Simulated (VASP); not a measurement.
Write the native input for VASP 6.6.1 that does the following.

```yaml
Task: relaxation of cell and atoms
Functional: PBE
Potentials_or_basis: VASP PAW PBE potentials, release 64 (Hf_pv)
Cutoff: 600 eV
k_mesh: 15 × 15 × 8
Occupations: gaussian, width 0.1 eV
Spin: no spin polarisation
Dipole_correction: no
Further_INCAR_settings: ALGO = Normal; EDIFF = 1e-06; IBRION = 2; EDIFFG = -0.005; NSW = 100; ISIF = 3
```

The structure of Hf lies in POSCAR:

```
Hf
1.0
    3.1967000000      0.0000000000      0.0000000000
   -1.5983500000      2.7684234083      0.0000000000
    0.0000000000      0.0000000000      5.0578000000
Hf
2
Direct
    0.3333333333      0.6666666667      0.2500000000
    0.6666666667      0.3333333333      0.7500000000
```

These files were run (other wordings do the same):

INCAR

```
SYSTEM = Hf
PREC = Accurate
ENCUT = 600
EDIFF = 1E-6
ISMEAR = 0
SIGMA = 0.1
LREAL = .FALSE.
LASPH = .TRUE.
NELM = 100
ALGO = Normal
ISIF = 3
LWAVE = .FALSE.
LCHARG = .FALSE.
GGA = PE
IBRION = 2
NSW = 100
EDIFFG = -0.005
```

KPOINTS

```
Automatic mesh
0
G
  15 15 8
  0 0 0
```

Potentials or basis: VASP PAW PBE potentials, release 64 (Hf_pv).

Launch:

```sh
$ cat potpaw_PBE.64/Hf_pv/POTCAR > POTCAR
$ mpirun -np 1 vasp_std > vasp.out
```

It gave:

The relaxed volume is 22.44 Å³/atom. The relaxed cell is a = 3.201 Å, b = 3.201 Å, c = 5.059 Å, α = 90.00°, β = 90.00°, γ = 120.00°, the space group after relaxing (to 0.1 Å) is P6_3/mmc (No. 194) and the energy gained by relaxing is 0.1 meV/atom. The ionic steps are 7. The pressure after relaxing is 0.0 GPa and the band gap on the k mesh is zero (bands 10 and 11 overlap by 1.61 eV).

Caveat: spin-orbit coupling is left out, which moves the levels of the heavy elements.

Run time: 120 s on 1 thread of Intel(R) Xeon(R) 6975P-C (Granite Rapids), with other jobs on the host, peak memory 0.25 GiB.
